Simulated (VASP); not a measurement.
Set up this calculation in VASP 6.6.1, as the native input.

| Item | Value |
| --- | --- |
| Task | single point |
| Functional | LDA |
| Potentials or basis | VASP PAW LDA potentials, release 64 (La) |
| Cutoff | 520 eV |
| k mesh | 17 × 17 × 17 |
| Occupations | fermi-dirac, width 0.08 eV |
| Spin | no spin polarisation |
| Dipole correction | no |
| Further INCAR settings | ALGO = Normal; EDIFF = 1e-07; NBANDS = 18 |

The structure of La lies in POSCAR:

```
La
1.0
   -2.3887881355      2.3887881355      1.2872251295
    2.3887881355     -2.3887881355      1.2872251295
    2.3887881355      2.3887881355     -1.2872251295
La
2
Direct
   -0.3750000000     -0.1250000000     -0.2500000000
    0.3750000000      0.1250000000      0.2500000000
```

One way to write it, as run:

INCAR

```
SYSTEM = La
PREC = Accurate ; ENCUT = 520
EDIFF = 1E-7 ; ISMEAR = -1
SIGMA = 0.08 ; LREAL = .FALSE.
LASPH = .TRUE. ; NELM = 80
ALGO = Normal ; ISIF = 2
LWAVE = .FALSE. ; LCHARG = .TRUE.
LELF = .TRUE. ; LVHAR = .TRUE.
NBANDS = 18
```

KPOINTS

```
Automatic mesh
0
G
  17 17 17
  0 0 0
```

Potentials or basis: VASP PAW LDA potentials, release 64 (La).

Command:

```console
$ cat potpaw_LDA.64/La/POTCAR > POTCAR
$ mpirun -np 1 vasp_std > vasp.out
```

Results of the run:

* Pressure: 171.0 GPa
* Band gap on the k mesh: zero (bands 11 and 12 overlap by 3.65 eV)

Caveat: the cell stands under pressure; spin-orbit coupling is left out, which moves the levels of the heavy elements.

Run time: 5.1 min on 1 thread of AMD EPYC 7R13 Processor (Zen 3), on a shared host, peak memory 0.3 GiB.
